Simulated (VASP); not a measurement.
# Zr (R-3m) in VASP: single point with PBE

Aim: the single point of Zr with PBE.

Everything below comes from runs of VASP 6.6.1. Logs are shortened: lines on timing, memory, paths and dates and some standing lists are left out, and cuts for length are marked.

**1. The cell of the first run**

Symmetry: R-3m, No. 166, trigonal system. Conventional cell: a = 5.170 Å, b = 5.170 Å, c = 2.790 Å, α = 90.00°, β = 90.00°, γ = 120.00°. Zr (site symmetry -3m) has 14 Zr at 2.79 to 3.52 Å within 3.7 Å.

**2. Single point, PBE (strained)**

Input file INCAR:

```
SYSTEM = Zr
PREC = Accurate ; ENCUT = 500
EDIFF = 1E-6 ; ISMEAR = 0
SIGMA = 0.1 ; LREAL = .FALSE.
LASPH = .TRUE. ; NELM = 120
ALGO = Normal ; ISIF = 2
LWAVE = .FALSE. ; LCHARG = .TRUE.
GGA = PE ; LELF = .TRUE.
LVHAR = .TRUE. ; NBANDS = 12
GGA_COMPAT = .FALSE.
```

Input file KPOINTS:

```
Automatic mesh
0
G
  15 15 15
  0 0 0
```

Input file POSCAR:

```
Zr
1.0
   -1.7553742000      1.9001742000      1.7553742000
    1.9001742000     -1.7553742000      1.7553742000
    1.6105742000      1.6105742000     -1.6105742000
Zr
1
Direct
    0.0000000000      0.0000000000      0.0000000000
```

Potentials or basis: VASP PAW PBE potentials, release 64 (Zr_sv).

Command:

```
$ cat potpaw_PBE.64/Zr_sv/POTCAR > POTCAR
$ mpirun -np 1 vasp_std > vasp.out
```

OUTCAR:

```text
SYSTEM = Zr
   PREC = Accurate
   ENCUT = 500
   EDIFF = 1E-6
   ISMEAR = 0
   LREAL = .FALSE.
   LASPH = .TRUE.
   NELM = 120
   ISIF = 2
   GGA = PE

 ion  position               nearest neighbor table
   1  0.000  0.000  0.000-

  LATTYP: Found a trigonal (rhomboedric) cell.
 ALAT       =     3.1262340211
 COS(alpha) =    -0.3672946261

  Lattice vectors:

 A1 = (   1.7553742000,  -1.9001742000,  -1.7553742000)
 A2 = (  -1.9001742000,   1.7553742000,  -1.7553742000)
 A3 = (   1.7553742000,   1.7553742000,   1.9001742000)

Analysis of symmetry for initial positions (statically):
=====================================================================
 Subroutine PRICEL returns:
 Original cell was already a primitive cell.

 Routine SETGRP: Setting up the symmetry group for a
 trigonal (rhombohedral) supercell.

 Subroutine GETGRP returns: Found 12 space group operations
 (whereof 12 operations were pure point group operations)
 out of a pool of 12 trial point group operations.

The static configuration has the point symmetry D_3d.

Analysis of symmetry for dynamics (positions and initial velocities):
=====================================================================
 Subroutine PRICEL returns:
 Original cell was already a primitive cell.

 Routine SETGRP: Setting up the symmetry group for a
 trigonal (rhombohedral) supercell.

 Subroutine GETGRP returns: Found 12 space group operations
 (whereof 12 operations were pure point group operations)
 out of a pool of 12 trial point group operations.

The dynamic configuration has the point symmetry D_3d.

 Subroutine INISYM returns: Found 12 space group operations
 (whereof 12 operations are pure point group operations),
 and found     1 'primitive' translations

----------------------------------------------------------------------------------------

                                     Primitive cell

  volume of cell :      21.5222

  direct lattice vectors                    reciprocal lattice vectors
    -1.755374200  1.900174200  1.755374200     0.000000000  0.273556766  0.273556766
     1.900174200 -1.755374200  1.755374200     0.273556766  0.000000000  0.273556766
     1.610574200  1.610574200 -1.610574200     0.298151113  0.298151113 -0.024594346

  length of vectors
     3.126234021  3.126234021  2.789596344     0.386867689  0.386867689  0.422366019

  position of ions in fractional coordinates (direct lattice)
     0.000000000  0.000000000  0.000000000

  ion indices of the primitive-cell ions
   primitive index   ion index
                 1           1

----------------------------------------------------------------------------------------

 KPOINTS: Automatic mesh

Automatic generation of k-mesh.
 Grid dimensions read from file:
 generate k-points for:   15   15   15

 Generating k-lattice:

  Cartesian coordinates                     Fractional coordinates (reciprocal lattice)
     0.000000000  0.018237118  0.018237118     0.066666667  0.000000000  0.000000000
     0.018237118  0.000000000  0.018237118     0.000000000  0.066666667  0.000000000
     0.019876741  0.019876741 -0.001639623    -0.000000000 -0.000000000  0.066666667

  Length of vectors
     0.025791179  0.025791179  0.028157735

  Shift w.r.t. Gamma in fractional coordinates (k-lattice)
     0.000000000  0.000000000  0.000000000

 Subroutine IBZKPT returns following result:
 ===========================================

 Found    344 irreducible k-points:

 Following reciprocal coordinates:
            Coordinates               Weight
  0.000000  0.000000  0.000000      1.000000
  0.066667  0.000000  0.000000      6.000000
  0.133333  0.000000  0.000000      6.000000
  0.200000  0.000000  0.000000      6.000000
  0.266667  0.000000  0.000000      6.000000
  0.333333  0.000000  0.000000      6.000000
[... 16 lines left out ...]
  0.333333  0.200000 -0.000000     12.000000
  0.400000  0.200000  0.000000      6.000000
 [... further k-points ...]
   k-points           NKPTS =    344   k-points in BZ     NKDIM =    344   number of bands    NBANDS=     12
   number of dos      NEDOS =    301   number of ions     NIONS =      1
   total plane-waves  NPLWV =  11520
   dimension x,y,z NGX =    24 NGY =   24 NGZ =   20
   dimension x,y,z NGXF=    48 NGYF=   48 NGZF=   40
   ions per type =               1
   NGX,Y,Z   is equivalent  to a cutoff of  12.76, 12.76, 11.92 a.u.
   NGXF,Y,Z  is equivalent  to a cutoff of  25.53, 25.53, 23.84 a.u.
 SYSTEM =  Zr
   PREC   = accura    normal or accurate (medium, high low for compatibility)
   ISTART =      0    job   : 0-new  1-cont  2-samecut
   ICHARG =      2    charge: 1-file 2-atom 10-const
   ISPIN  =      1    spin polarized calculation?
   LNONCOLLINEAR =      F non collinear calculations
   LSORBIT =      F    spin-orbit coupling
   LASPH  =      T    aspherical Exc in radial PAW
   ENCUT  =  500.0 eV  36.75 Ry    6.06 a.u.   5.70  5.70  5.09*2*pi/ulx,y,z
   NELM   =    120;   NELMIN=  2; NELMDL= -5     # of ELM steps
   EDIFF  = 0.1E-05   stopping-criterion for ELM
   LREAL  =      F    real-space projection
   EDIFFG = 0.1E-04   stopping-criterion for IOM
   NSW    =      0    number of steps for IOM
   IBRION =     -1    ionic relax: 0-MD 1-quasi-New 2-CG
   NFREE  =      0    steps in history (QN), initial steepest desc. (CG)
   ISIF   =      2    stress and relaxation
   ISYM   =      2    0-nonsym 1-usesym 2-fastsym
   POTIM  = 0.5000    time-step for ionic-motion
   TEBEG  =    0.0;   TEEND  =   0.0 temperature during run
   PSTRESS=    0.0 pullay stress
   NELECT =      12.0000    total number of electrons
   NUPDOWN=      -1.0000    fix difference up-down
   EMIN   =  10.00;   EMAX   =-10.00  energy-range for DOS
   EFERMI =   0.00;   METHOD = LEGACY
   ISMEAR =     0;   SIGMA  =   0.10  broadening in eV -4-tet -1-fermi 0-gaus
   EFERMI_NEDOS =   21; number of points for ismear=-14 and -15
   IALGO  =     38    algorithm
   IMIX   =      4    mixing-type and parameters
     AMIX     =   0.40;   BMIX     =  1.00
     AMIX_MAG =   1.60;   BMIX_MAG =  1.00
  volume/ion in A,a.u.               =      21.52       145.24
  Fermi-wavevector in a.u.,A,eV,Ry     =   1.347431  2.546276 24.702346  1.815571
  Thomas-Fermi vector in A             =   2.475182
   LORBIT       =      0    0 simple, 1 ext, 2 COOP (PROOUT), +10 PAW based schemes
   GGA     = PE    functional components
   LHFCALC =     F    Hartree Fock is set to
   AEXX    =    0.0000 exact exchange contribution
   IVDW    =     0    specifies the selected vdW correction
   LEPSILON=     F    determine dielectric tensor
   LRPA    =     F    only Hartree local field effects (RPA)
 non-spin polarized calculation
 Gauss-broadening in eV      SIGMA  =   0.10
  energy-cutoff  :      500.00
  volume of cell :       21.52
 maximum number of plane-waves:       561
   NGX = 11   NGY = 11   NGZ = 11

 number of electron      12.0000000 magnetization

 Free energy of the ion-electron system (eV)
  ---------------------------------------------------
  ext. energy  EPLUGINS =         0.00000000
  ---------------------------------------------------
  free energy    TOTEN  =        -8.38464223 eV

  energy without entropy =       -8.37597486  energy(sigma->0) =       -8.38030855

 E-fermi :   9.5018     XC(G=0): -11.4259

 val. band max:        9.4987167620   @ k =   0.4000   0.3333   0.3333
 cond. band min:       9.5051830741   @ k =   0.2667   0.0667   0.0667
 fundamental gap:      0.0064663121
 Fermi energy:         9.5017966273

 k-point     1 :       0.0000    0.0000    0.0000
  band No.  band energies     occupation
      1     -38.7835      2.00000
      2     -16.2637      2.00000
      3     -16.2637      2.00000
      4     -15.8443      2.00000
      5       4.1472      2.00000
      6       9.6142      0.11202
      7      10.9930      0.00000
      8      10.9930      0.00000
      9      13.8991      0.00000
     10      13.8991      0.00000
     11      21.0632      0.00000
     12      22.9526      0.00000

 k-point     2 :       0.0667    0.0000    0.0000
  band No.  band energies     occupation
      1     -38.7768      2.00000
      2     -16.3123      2.00000
      3     -16.2739      2.00000
      4     -15.8478      2.00000
      5       4.3002      2.00000
      6       9.5707      0.33010
      7      10.8337      0.00000
      8      11.1291      0.00000
      9      13.8446      0.00000
     10      13.9255      0.00000
     11      21.4525      0.00000
     12      23.0286      0.00000

 k-point     3 :       0.1333    0.0000    0.0000
  band No.  band energies     occupation
      1     -38.7580      2.00000
      2     -16.4475      2.00000
      3     -16.3028      2.00000
      4     -15.8574      2.00000
      5       4.7338      2.00000
      6       9.4485      1.54925
      7      10.4204      0.00000
      8      11.5291      0.00000
      9      13.7668      0.00000
     10      14.0110      0.00000
     11      22.4595      0.00000
     12      23.1660      0.00000

 k-point     4 :       0.2000    0.0000    0.0000
  band No.  band energies     occupation
      1     -38.7300      2.00000
      2     -16.6420      2.00000
      3     -16.3462      2.00000
      4     -15.8703      2.00000
      5       5.3649      2.00000
      6       9.2720      1.99885
      7       9.9329      0.00000
      8      12.1657      0.00000
      9      13.7738      0.00000
     10      14.1708      0.00000
     11      23.0841      0.00000
     12      23.5175      0.00000

 k-point     5 :       0.2667    0.0000    0.0000
  band No.  band energies     occupation
      1     -38.6977      2.00000
      2     -16.8587      2.00000
      3     -16.3967      2.00000
      4     -15.8837      2.00000
      5       6.0245      2.00000
      6       9.0511      2.00000
      7       9.6461      0.04123
      8      12.9798      0.00000
      9      13.8776      0.00000
     10      14.4269      0.00000
     11      22.5264      0.00000
     12      23.1969      0.00000
[... 228 lines left out ...]
      1     -38.6591      2.00000
      2     -17.0149      2.00000
      3     -16.5507      2.00000
      4     -15.9074      2.00000
      5       7.0158      2.00000
      6       8.8518      2.00000
      7       9.0881      2.00000
      8      13.8811      0.00000
      9      14.4614      0.00000
     10      14.9295      0.00000
     11      21.2197      0.00000
     12      22.8105      0.00000

 k-point    22 :       0.2667    0.2000    0.0000
  band No.  band energies     occupation
      1     -38.6361      2.00000
      2     -17.1069      2.00000
      3     -16.6417      2.00000
      4     -15.9191      2.00000
      5       7.4020      2.00000
      6       8.6582      2.00000
      7       9.2846      1.99787
      8      14.0472      0.00000
      9      14.8567      0.00000
     10      15.8166      0.00000
     11      19.9931      0.00000
     12      22.0514      0.00000

 k-point    23 :       0.3333    0.2000   -0.0000
  band No.  band energies     occupation
      1     -38.6204      2.00000
      2     -17.1634      2.00000
      3     -16.7089      2.00000
      4     -15.9266      2.00000
      5       7.4829      2.00000
      6       8.5779      2.00000
      7       9.6789      0.01227
      8      14.1966      0.00000
      9      14.9667      0.00000
     10      16.8670      0.00000
     11      18.9762      0.00000
     12      21.1614      0.00000

 k-point    24 :       0.4000    0.2000    0.0000
  band No.  band energies     occupation
      1     -38.6148      2.00000
      2     -17.1822      2.00000
      3     -16.7338      2.00000
      4     -15.9292      2.00000
      5       7.4767      2.00000
      6       8.5561      2.00000
      7       9.8824      0.00000
      8      14.2413      0.00000
      9      15.0310      0.00000
     10      17.3855      0.00000
     11      18.5514      0.00000
     12      20.6997      0.00000

 [... further k-points ...]

------------------------ aborting loop because EDIFF is reached ----------------------------------------

  FORCE on cell =-STRESS in cart. coord.  units (eV):
  Direction    XX          YY          ZZ          XY          YZ          ZX
  --------------------------------------------------------------------------------------
  -------------------------------------------------------------------------------------
  Total        0.8430339      0.8430339      0.8430339      0.2414920     -0.2414920     -0.2414920
  in kB       62.7581037     62.7581037     62.7581037     17.9774229    -17.9774229    -17.9774229
  external PRESSURE =      62.7581037 kB  Pullay stress =       0.0000000 kB

 VOLUME and BASIS-vectors are now :
 -----------------------------------------------------------------------------
  energy-cutoff  :      500.00
  volume of cell :       21.52
      direct lattice vectors                 reciprocal lattice vectors
    -1.755374200  1.900174200  1.755374200     0.000000000  0.273556766  0.273556766
     1.900174200 -1.755374200  1.755374200     0.273556766  0.000000000  0.273556766
     1.610574200  1.610574200 -1.610574200     0.298151113  0.298151113 -0.024594346

 POSITION                                       TOTAL-FORCE (eV/Angst)
 -----------------------------------------------------------------------------------
      0.00000      0.00000      0.00000         0.000000      0.000000     -0.000000
 -----------------------------------------------------------------------------------
    total drift:                                0.000000      0.000000      0.000000

  FREE ENERGIE OF THE ION-ELECTRON SYSTEM (eV)
  ---------------------------------------------------
  free  energy   TOTEN  =        -8.3846422290 eV

  energy  without entropy=       -8.3759748644  energy(sigma->0) =       -8.38030855
```

It took 70 s on 1 thread of Intel Xeon 8259CL, shared host; peak memory 0.2 GiB.

Results:

```
Free energy            : -8.3846 eV
Pressure               : 6.3 GPa
Band gap on the k mesh : zero (bands 6 and 7 overlap by 1.75 eV)
```

Stress tensor (GPa, compression positive):
```
 6.28  1.80 -1.80
 1.80  6.28 -1.80
-1.80 -1.80  6.28
```

Caveat: the cell differs from its parent crystal (strained); the cell stands under pressure.
